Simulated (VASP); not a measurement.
# Sr (P6_3/mmc) in VASP: a series of runs

Sr is run at these levels: PBEsol; tasks: relaxation of cell and atoms, single point.

Everything below comes from runs of VASP 6.6.1. Logs are shortened: lines on timing, memory, paths and dates and some standing lists are left out, and cuts for length are marked.

**1. The cell of the first run**

The structure is hexagonal, space group P6_3/mmc (No. 194). The conventional cell has a = 4.221 Å, b = 4.221 Å, c = 6.923 Å, α = 90.00°, β = 90.00°, γ = 120.00°. Sr (site symmetry -6m2) has 12 Sr at 4.22 to 4.23 Å within 5.5 Å.

This isn't the form of Sr at room conditions, which is fcc.

**2. Relaxation of cell and atoms, PBEsol, target pressure -2 GPa, at which the enthalpy is minimised**

Contents of INCAR:

```
ALGO     = Fast           # electronic algorithm
EDIFF    = 1E-6           # SCF threshold, eV
EDIFFG   = -0.008         # ionic threshold
ENCUT    = 600            # plane-wave cutoff, eV
GGA      = PS             # functional
IBRION   = 2              # ionic algorithm
ISIF     = 3              # what is computed and relaxed
ISMEAR   = 0              # smearing method
LASPH    = T              # aspherical terms in the spheres
LCHARG   = F              # write CHGCAR
LREAL    = F              # projectors in reciprocal space
LWAVE    = F              # write WAVECAR
NELM     = 80             # most SCF steps
NSW      = 70             # ionic steps
PREC     = Accurate       # precision mode
PSTRESS  = -20.0        
SIGMA    = 0.1            # smearing width, eV
```

Contents of KPOINTS:

```
k-points
0
Gamma
  12 12 6
```

Contents of POSCAR:

```
Sr
1.0
    4.2214705243      0.0000000000      0.0000000000
   -2.1107352622      3.6559007154      0.0000000000
    0.0000000000      0.0000000000      6.9226923485
Sr
2
Direct
    0.3333333333      0.6666666667      0.2500000000
    0.6666666667      0.3333333333      0.7500000000
```

Potentials or basis: VASP PAW PBE potentials, release 64 (Sr_sv).

On the command line:

```console
> cat potpaw_PBE.64/Sr_sv/POTCAR > POTCAR
> mpirun -np 1 vasp_std > vasp.out
```

OUTCAR:

```text
EDIFF = 1E-6
   EDIFFG = -0.008
   ENCUT = 600
   GGA = PS
   IBRION = 2
   ISIF = 3
   ISMEAR = 0
   LASPH = T
   LREAL = F
   NELM = 80
   NSW = 70
   PREC = Accurate
   PSTRESS = -20.0

 ion  position               nearest neighbor table
   1  0.333  0.667  0.250-   2 4.23   2 4.23   2 4.23   2 4.23   2 4.23   2 4.23
   2  0.667  0.333  0.750-   1 4.23   1 4.23   1 4.23   1 4.23   1 4.23   1 4.23

  LATTYP: Found a hexagonal cell.
 ALAT       =     4.2214705243
 C/A-ratio  =     1.6398769833

  Lattice vectors:

 A1 = (   4.2214705243,   0.0000000000,   0.0000000000)
 A2 = (  -2.1107352622,   3.6559007154,   0.0000000000)
 A3 = (   0.0000000000,   0.0000000000,   6.9226923485)

Analysis of symmetry for initial positions (statically):
=====================================================================
 Subroutine PRICEL returns:
 Original cell was already a primitive cell.

 Routine SETGRP: Setting up the symmetry group for a
 hexagonal supercell.

 Subroutine GETGRP returns: Found 24 space group operations
 (whereof 12 operations were pure point group operations)
 out of a pool of 24 trial point group operations.

The static configuration has the point symmetry D_3d.
 The point group associated with its full space group is D_6h.

Analysis of symmetry for dynamics (positions and initial velocities):
=====================================================================
 Subroutine PRICEL returns:
 Original cell was already a primitive cell.

 Routine SETGRP: Setting up the symmetry group for a
 hexagonal supercell.

 Subroutine GETGRP returns: Found 24 space group operations
 (whereof 12 operations were pure point group operations)
 out of a pool of 24 trial point group operations.

The dynamic configuration has the point symmetry D_3d.
 The point group associated with its full space group is D_6h.

 Subroutine INISYM returns: Found 24 space group operations
 (whereof 12 operations are pure point group operations),
 and found     1 'primitive' translations

----------------------------------------------------------------------------------------

                                     Primitive cell

  volume of cell :     106.8398

  direct lattice vectors                    reciprocal lattice vectors
     4.221470524  0.000000000  0.000000000     0.236884279  0.136765202  0.000000000
    -2.110735262  3.655900715  0.000000000     0.000000000  0.273530404  0.000000000
     0.000000000  0.000000000  6.922692349     0.000000000  0.000000000  0.144452469

  length of vectors
     4.221470524  4.221470524  6.922692349     0.273530404  0.273530404  0.144452469

  position of ions in fractional coordinates (direct lattice)
     0.333333333  0.666666667  0.250000000
     0.666666667  0.333333333  0.750000000

  ion indices of the primitive-cell ions
   primitive index   ion index
                 1           1
                 2           2

----------------------------------------------------------------------------------------

 KPOINTS: k-points

Automatic generation of k-mesh.
 Grid dimensions read from file:
 generate k-points for:   12   12    6

 Generating k-lattice:

  Cartesian coordinates                     Fractional coordinates (reciprocal lattice)
     0.019740357  0.011397100  0.000000000     0.083333333  0.000000000  0.000000000
     0.000000000  0.022794200  0.000000000     0.000000000  0.083333333  0.000000000
     0.000000000  0.000000000  0.024075411     0.000000000  0.000000000  0.166666667

  Length of vectors
     0.022794200  0.022794200  0.024075411

  Shift w.r.t. Gamma in fractional coordinates (k-lattice)
     0.000000000  0.000000000  0.000000000

 Subroutine IBZKPT returns following result:
 ===========================================

 Found     76 irreducible k-points:

 Following reciprocal coordinates:
            Coordinates               Weight
  0.000000  0.000000  0.000000      1.000000
  0.083333  0.000000  0.000000      6.000000
  0.166667 -0.000000  0.000000      6.000000
  0.250000  0.000000  0.000000      6.000000
  0.333333 -0.000000  0.000000      6.000000
  0.416667 -0.000000  0.000000      6.000000
[... 16 lines left out ...]
  0.250000  0.000000  0.166667     12.000000
  0.333333 -0.000000  0.166667     12.000000
 [... further k-points ...]
   k-points           NKPTS =     76   k-points in BZ     NKDIM =     76   number of bands    NBANDS=     14
   number of dos      NEDOS =    301   number of ions     NIONS =      2
   total plane-waves  NPLWV =  72576
   dimension x,y,z NGX =    36 NGY =   36 NGZ =   56
   dimension x,y,z NGXF=    72 NGYF=   72 NGZF=  112
   ions per type =               2
   NGX,Y,Z   is equivalent  to a cutoff of  14.18, 14.18, 13.45 a.u.
   NGXF,Y,Z  is equivalent  to a cutoff of  28.35, 28.35, 26.90 a.u.
 SYSTEM =  unknown system
   PREC   = accura    normal or accurate (medium, high low for compatibility)
   ISTART =      0    job   : 0-new  1-cont  2-samecut
   ICHARG =      2    charge: 1-file 2-atom 10-const
   ISPIN  =      1    spin polarized calculation?
   LNONCOLLINEAR =      F non collinear calculations
   LSORBIT =      F    spin-orbit coupling
   LASPH  =      T    aspherical Exc in radial PAW
   ENCUT  =  600.0 eV  44.10 Ry    6.64 a.u.   8.43  8.43 13.83*2*pi/ulx,y,z
   NELM   =     80;   NELMIN=  2; NELMDL= -5     # of ELM steps
   EDIFF  = 0.1E-05   stopping-criterion for ELM
   LREAL  =      F    real-space projection
   EDIFFG = -.8E-02   stopping-criterion for IOM
   NSW    =     70    number of steps for IOM
   IBRION =      2    ionic relax: 0-MD 1-quasi-New 2-CG
   NFREE  =      1    steps in history (QN), initial steepest desc. (CG)
   ISIF   =      3    stress and relaxation
   ISYM   =      2    0-nonsym 1-usesym 2-fastsym
   POTIM  = 0.5000    time-step for ionic-motion
   TEBEG  =    0.0;   TEEND  =   0.0 temperature during run
   PSTRESS=  -20.0 pullay stress
   NELECT =      20.0000    total number of electrons
   NUPDOWN=      -1.0000    fix difference up-down
   EMIN   =  10.00;   EMAX   =-10.00  energy-range for DOS
   EFERMI =   0.00;   METHOD = LEGACY
   ISMEAR =     0;   SIGMA  =   0.10  broadening in eV -4-tet -1-fermi 0-gaus
   EFERMI_NEDOS =   21; number of points for ismear=-14 and -15
   IALGO  =     68    algorithm
   IMIX   =      4    mixing-type and parameters
     AMIX     =   0.40;   BMIX     =  1.00
     AMIX_MAG =   1.60;   BMIX_MAG =  1.00
  volume/ion in A,a.u.               =      53.42       360.50
  Fermi-wavevector in a.u.,A,eV,Ry     =   0.936499  1.769726 11.932711  0.877030
  Thomas-Fermi vector in A             =   2.063514
   LORBIT       =      0    0 simple, 1 ext, 2 COOP (PROOUT), +10 PAW based schemes
   GGA     = PS    functional components
   LHFCALC =     F    Hartree Fock is set to
   AEXX    =    0.0000 exact exchange contribution
   IVDW    =     0    specifies the selected vdW correction
   LEPSILON=     F    determine dielectric tensor
   LRPA    =     F    only Hartree local field effects (RPA)
 conjugate gradient relaxation of ions
 non-spin polarized calculation
 RMM-DIIS sequential band-by-band and
 Gauss-broadening in eV      SIGMA  =   0.10
  energy-cutoff  :      600.00
  volume of cell :      106.84
 maximum number of plane-waves:      3616
 NGX is ok and might be reduce to    36

--------------------------------------- Ionic step        1  -------------------------------------------

 number of electron      20.0000000 magnetization

 Free energy of the ion-electron system (eV)
  ---------------------------------------------------
  ext. energy  EPLUGINS =         0.00000000
  ---------------------------------------------------
  free energy    TOTEN  =        -3.67424293 eV

  energy without entropy =       -3.66131983  energy(sigma->0) =       -3.66778138

------------------------ aborting loop because EDIFF is reached ----------------------------------------

  FORCE on cell =-STRESS in cart. coord.  units (eV):
  Direction    XX          YY          ZZ          XY          YZ          ZX
  --------------------------------------------------------------------------------------
  -------------------------------------------------------------------------------------
  Total       -0.1413543     -0.1413543     -0.1435472      0.0000000      0.0000000      0.0000000
  in kB       -2.1197581     -2.1197581     -2.1526439      0.0000000      0.0000000      0.0000000
  external PRESSURE =      17.8692800 kB  Pullay stress =     -20.0000000 kB
[... 175 lines left out ...]
  enthalpy is  TOTEN    =        -5.1316452484 eV   P V=       -1.6660343122

--------------------------------------- Ionic step        6  -------------------------------------------

 number of electron      20.0000000 magnetization

 Free energy of the ion-electron system (eV)
  ---------------------------------------------------
  ext. energy  EPLUGINS =         0.00000000
  ---------------------------------------------------
  free energy    TOTEN  =        -3.46726886 eV

  energy without entropy =       -3.45705748  energy(sigma->0) =       -3.46216317

 E-fermi :   0.9128     XC(G=0):  -6.8614

 val. band max:        0.8781006068   @ k =   0.3333   0.1667   0.0000
 cond. band min:       0.9165391970   @ k =   0.1667   0.1667   0.0000
 fundamental gap:      0.0384385901
 Fermi energy:         0.9128280318

 k-point     1 :       0.0000    0.0000    0.0000
  band No.  band energies     occupation
      1     -36.0361      2.00000
      2     -36.0308      2.00000
      3     -18.0487      2.00000
      4     -17.9700      2.00000
      5     -17.9700      2.00000
      6     -17.9564      2.00000
      7     -17.9564      2.00000
      8     -17.9536      2.00000
      9      -2.4575      2.00000
     10      -0.1686      2.00000
     11       0.7910      1.91520
     12       2.9774      0.00000
     13       2.9958      0.00000
     14       2.9958      0.00000
[... 375 lines left out ...]
 k-point    24 :       0.3333   -0.0000    0.1667
  band No.  band energies     occupation
      1     -36.0321      2.00000
      2     -36.0294      2.00000
      3     -18.0326      2.00000
      4     -18.0169      2.00000
      5     -18.0087      2.00000
      6     -17.9855      2.00000
      7     -17.9682      2.00000
      8     -17.9678      2.00000
      9      -1.1435      2.00000
     10       0.4594      2.00000
     11       1.2664      0.00000
     12       1.4310      0.00000
     13       2.3591      0.00000
     14       2.4016      0.00000

 [... further k-points ...]
[... 5 lines left out ...]
  --------------------------------------------------------------------------------------
  -------------------------------------------------------------------------------------
  Total       -1.6593999     -1.6593999     -1.6670584      0.0000000      0.0000000      0.0000000
  in kB      -19.9402037    -19.9402037    -20.0322324      0.0000000      0.0000000      0.0000000
  external PRESSURE =       0.0291201 kB  Pullay stress =     -20.0000000 kB
[... 17 lines left out ...]
  FREE ENERGIE OF THE ION-ELECTRON SYSTEM (eV)
  ---------------------------------------------------
  free  energy   TOTEN  =        -3.4672688609 eV

  energy  without entropy=       -3.4570574811  energy(sigma->0) =       -3.46216317

  enthalpy is  TOTEN    =        -5.1316448865 eV   P V=       -1.6643760256

 reached required accuracy - stopping structural energy minimisation
```

Wall time 6.4 min (1 thread of Intel Xeon Platinum 8559C (Emerald Rapids), shared host); peak memory 0.36 GiB.

What came out:

```
Free energy                                                : -3.4673 eV
Relaxed volume                                             : 66.67 Å³/atom
Relaxed cell                                               : a = 4.546 Å, b = 4.546 Å, c = 7.451 Å, α = 90.00°, β = 90.00°, γ = 120.00°
Space group after relaxing (to 0.1 Å)                      : P6_3/mmc (No. 194)
Energy change on relaxing (the run minimises the enthalpy) : +103.5 meV/atom
Ionic steps                                                : 6
Pressure after relaxing                                    : -2.0 GPa
Band gap on the k mesh                                     : zero (bands 10 and 11 overlap by 0.35 eV)
```

The path:
```csv
step,energy change (eV),largest force (eV/Å),pressure (GPa),volume (Å³)
1,0.0000,0.0000,-0.21,106.84
2,0.0390,0.0000,-1.06,116.32
3,0.1656,0.0000,-1.86,129.90
4,0.2004,0.0000,-1.97,132.80
5,0.2086,0.0000,-2.01,133.46
6,0.2070,0.0000,-2.00,133.33
```

Final structure:
```
Sr
1.0
     4.54576    0.00000    0.00000
    -2.27288    3.93674    0.00000
     0.00000    0.00000    7.45055
Sr
2
Cartesian
  0.0000 2.6245 1.8626
  2.2729 1.3122 5.5879
```

Levels at points of the mesh, in eV from the Fermi level:
| k point | band 7 | band 8 | band 9 | band 10 | band 11 | band 12 | band 13 | band 14 |
| --- | --- | --- | --- | --- | --- | --- | --- | --- |
| (0.00, 0.00, 0.00) | -18.87 | -18.87 | -3.37 | -1.08 | -0.12 | 2.06 | 2.08 | 2.08 |
| (0.50, 0.00, 0.00) | -18.89 | -18.88 | -1.11 | -0.59 | 0.20 | 0.30 | 1.12 | 1.59 |
| (0.00, 0.00, 0.50) | -18.88 | -18.88 | -2.57 | -2.57 | 1.17 | 1.17 | 2.08 | 2.08 |
| (0.50, 0.00, 0.50) | -18.89 | -18.89 | -0.72 | -0.72 | 0.09 | 0.09 | 1.24 | 1.24 |

Caveat: the cell is relaxed towards a set pressure, so the run minimises the enthalpy, not the energy; the volume moved by over 15 % at a fixed basis, so the end points are rough; the PAW data sets were made with another functional, which shifts forces and pressure a little. Zero-point motion and thermal expansion aren't in these numbers.

(Continued in part 2 of 2.)

The gap in the log of VASP goes by the Fermi energy; the results here count the filled bands.